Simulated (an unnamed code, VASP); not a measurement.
One calculation of ZrC, two programs

File INCAR:

```
PREC     = Accurate       # precision mode
ENCUT    = 600            # plane-wave cutoff, eV
EDIFF    = 1E-6           # SCF threshold, eV
ISMEAR   = 0              # smearing method
SIGMA    = 0.1            # smearing width, eV
LREAL    = False          # projectors in reciprocal space
LASPH    = True           # aspherical terms in the spheres
NELM     = 120            # most SCF steps
ALGO     = Normal         # electronic algorithm
ISIF     = 2              # what is computed and relaxed
LWAVE    = False          # write WAVECAR
LCHARG   = False          # write CHGCAR
GGA      = CA             # functional
NBANDS   = 15             # bands
GGA_COMPAT= False
```

KPOINTS

```
Automatic mesh
0
Gamma
  6 6 6
```

File POSCAR:

```
ZrC
1.0
    0.0000000000      2.3502110000      2.3502110000
    2.3502110000      0.0000000000      2.3502110000
    2.3502110000      2.3502110000      0.0000000000
Zr C
1 1
Direct
    0.5000000000      0.5000000000      0.5000000000
    0.0000000000      0.0000000000      0.0000000000
```

Input for the unnamed code:

```yaml
crystal:
  lattice:
    - [0.0, 2.350211, 2.350211]
    - [2.350211, 0.0, 2.350211]
    - [2.350211, 2.350211, 0.0]
  atoms:
    - { symbol: Zr, position: [0.5, 0.5, 0.5] }
    - { symbol: C, position: [0.0, 0.0, 0.0] }
basis:
  ecutwfc: 420
kpoints:
  mp_grid: { grid: [6, 6, 6] }
hamiltonian:
  xc: lda
  pseudopotentials: { kind: paw, paw: { folder: soft_1 } }
scf:
  occupations: { method: gaussian, width: 0.1 }
output:
  forces: true
  stress: true
  eigenvalues: true
```

Alike in both runs: task single point; functional LDA; k mesh 6 × 6 × 6; occupations gaussian, width 0.1 eV; no spin polarisation.

```csv
,VASP,unnamed code
version,VASP 6.6.1,unnamed code
potentials or method,"VASP PAW LDA potentials, release 64 (Zr_sv, C), cutoff 600 eV","scalar-relativistic, plane waves, PAW"
valence electrons in the cell,16,16
```

|  | VASP | unnamed code | unnamed code less VASP |
| --- | --- | --- | --- |
| gap on the k mesh at the Fermi level (eV) | none | none | - |
| pressure (GPa) | -8.1 | -8.5 | -0.42 |

LDA's correlation is that of Perdew and Zunger in VASP and of Perdew and Wang (1992) in the unnamed code. A gap of «none» marks a metal or a gap that the smearing closes.

The k mesh is coarse, so the values compare programs but aren't converged.

Cost of the runs:

- unnamed code: 0.34 s of wall time on 2 threads of an Intel Xeon 6975P-C (Granite Rapids), started by `dft run input.yaml --threads 2 --pin off --max-ram 5120MiB --backend cpu --events-out ev --progress --plain --runs-dir out`.

Each run was timed once on a shared host, so it is rough. A time includes anything else that the run computed. The unnamed code was a development build.
